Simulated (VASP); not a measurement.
Input of a VASP 6.6.1 run:

The input INCAR:

```
SYSTEM = Cd3Pd
ALGO = Normal
EDIFF = 1E-6
ENCUT = 520
GGA = CA
ISIF = 2
ISMEAR = 1
LASPH = .TRUE.
LCHARG = .FALSE.
LREAL = .FALSE.
LWAVE = .FALSE.
NBANDS = 31
NELM = 60
PREC = Accurate
SIGMA = 0.1
```

File KPOINTS:

```
k-points
0
G
  4 4 4
  0 0 0
```

Contents of POSCAR:

```
Cd3Pd
1.0
    4.2756400000      0.0201900000      0.0259700000
    0.0201900000      4.1730800000      0.0134200000
    0.0259700000      0.0134200000      4.1940300000
Cd Pd
3 1
Direct
    0.9788600000      0.5338900000      0.5107700000
    0.4968800000      0.0185300000      0.5352900000
    0.4881100000      0.5065700000      0.9662900000
    0.9595000000      0.0200600000      0.9918600000
```

Potentials or basis: VASP PAW LDA potentials, release 64 (Cd, Pd).

Launch:

```console
$ cat potpaw_LDA.64/Cd/POTCAR potpaw_LDA.64/Pd/POTCAR > POTCAR
$ mpirun -np 1 vasp_std > vasp.out
```

(1) What does it give for the largest force?

(2) Predict the band gap on the k mesh.

## Answers

(1) 1.232 eV/Å.

(2) zero (bands 23 and 24 overlap by 4.83 eV).

Caveat: the k points lie up to 0.38 Å⁻¹ apart, too coarse for converged energies and pressures of a metal; forces of over 1 eV/Å act on the atoms, so gaps and moduli don't describe the material at rest.

The LDA single point behind this (4 atoms in its input) took 23 s of wall time on one MPI rank of Intel Xeon 6975P-C (Granite Rapids). The host was shared with other jobs, which can slow a run.
